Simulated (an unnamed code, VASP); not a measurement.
One calculation of In2Sb, two programs

```
In Sb
1.0
     5.37990    0.00000    0.00000
    -2.68995    4.65913    0.00000
     0.00000    0.00000    6.72255
In Sb
4 2
Cartesian
  2.6900 1.5530 1.6806
  0.0000 3.1061 5.0419
  0.0000 0.0000 3.3613
  0.0000 0.0000 0.0000
  2.6900 1.5530 5.0419
  0.0000 3.1061 1.6806
```

Alike in both runs: task single point; functional PBEsol; k mesh 12 × 12 × 6; occupations methfessel-paxton of order 1, width 0.1 eV; no spin polarisation.

|  | VASP | unnamed code |
| --- | --- | --- |
| version | VASP 6.6.1 | unnamed code |
| potentials or method | VASP PAW PBE potentials, release 64 (In_d, Sb) | scalar-relativistic, plane waves, PAW |
| plane-wave cutoff (eV) | 520 | 420 |
| valence electrons in the cell | 62 | 82 |

VASP gave:

| Item | Value |
| --- | --- |
| gap on the k mesh at the Fermi level (eV) | none |
| pressure (GPa) | -2.6 |
| traceless stress, the component that is largest in VASP (GPa) | -1.01 |

Question: Which values does the unnamed code return?

Answer: gap on the k mesh at the Fermi level (eV): none; pressure (GPa): -2.6; traceless stress, the component that is largest in VASP (GPa): -0.99.

VASP's potentials were made for PBE, not for PBEsol. A gap of «none» marks a metal or a gap that the smearing closes. VASP's potentials hold 62 valence electrons a cell and the unnamed code's 82, so a difference there can come from the potentials and not from the codes.

Neither program's run includes spin-orbit coupling.

Cost of the runs:

|  | VASP | unnamed code |
| --- | --- | --- |
| wall time | not given | 17 s |
| run on | 1 core | 1 thread |
| processor | Intel Xeon 8259CL | virtual AMD Turin (Zen 5) |
| launch command | `mpirun -np 1 vasp_std > vasp.out` | `dft run input.yaml --threads 1 --pin off --max-ram 2560MiB --backend cpu --events-out ev --progress --plain --runs-dir out` |

Each time is that of a single run on a host shared with other jobs, which can slow it. A time includes anything else that the run computed. The unnamed code was a development build.
